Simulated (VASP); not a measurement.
Set up this calculation in VASP 6.6.1, as the native input.

```
Task                   : relaxation of cell and atoms
Functional             : PBE
Potentials or basis    : VASP PAW PBE potentials, release 64 (Zn, S)
Cutoff                 : 500 eV
k mesh                 : 6 × 6 × 4
Occupations            : gaussian, width 0.01 eV
Spin                   : no spin polarisation
Target pressure        : -2 GPa
Dipole correction      : no
Further INCAR settings : ALGO = Normal; EDIFF = 1e-07; IBRION = 2; EDIFFG = -0.01; NSW = 80; ISIF = 3
```

The structure of ZnS lies in POSCAR:

```
ZnS
1.0
    3.8110000000      0.0000000000      0.0000000000
   -1.9055000000      3.3004230000      0.0000000000
    0.0000000000      0.0000000000      6.2340000000
Zn S
2 2
Direct
    0.3333333333      0.6666666667      0.0000000000
    0.6666666667      0.3333333333      0.5000000000
    0.3333333333      0.6666666667      0.3850000000
    0.6666666667      0.3333333333      0.8850000000
```

The input as run:

INCAR

```
PREC = Accurate
ENCUT = 500
EDIFF = 1E-7
ISMEAR = 0
SIGMA = 0.01
LREAL = False
LASPH = True
NELM = 120
ALGO = Normal
ISIF = 3
LWAVE = False
LCHARG = False
GGA = PE
IBRION = 2
NSW = 80
EDIFFG = -0.01
PSTRESS = -20.0
GGA_COMPAT = False
NELMIN = 4
```

KPOINTS

```
Automatic mesh
0
Gamma
  6 6 4
```

Potentials or basis: VASP PAW PBE potentials, release 64 (Zn, S).

Launch:

```bash
$ cat potpaw_PBE.64/Zn/POTCAR potpaw_PBE.64/S/POTCAR > POTCAR
$ mpirun -np 1 vasp_std > vasp.out
```

Results of the run:

```json
{
  "Relaxed volume": "20.85 Å³/atom",
  "Relaxed cell": "a = 3.888 Å, b = 3.888 Å, c = 6.371 Å, α = 90.00°, β = 90.00°, γ = 120.00°",
  "Space group after relaxing (to 0.1 Å)": "P6_3mc (No. 186)",
  "Energy change on relaxing (the run minimises the enthalpy)": "-5.9 meV/atom",
  "Ionic steps": "8",
  "Pressure after relaxing": "-2.0 GPa",
  "Band gap on the k mesh": "1.94 eV"
}
```

Caveat: the cell is relaxed towards a set pressure, so the run minimises the enthalpy, not the energy.

Wall time 4.1 min on 1 thread of Intel(R) Xeon(R) Processor (Emerald Rapids), on a shared host, peak memory 0.2 GiB.
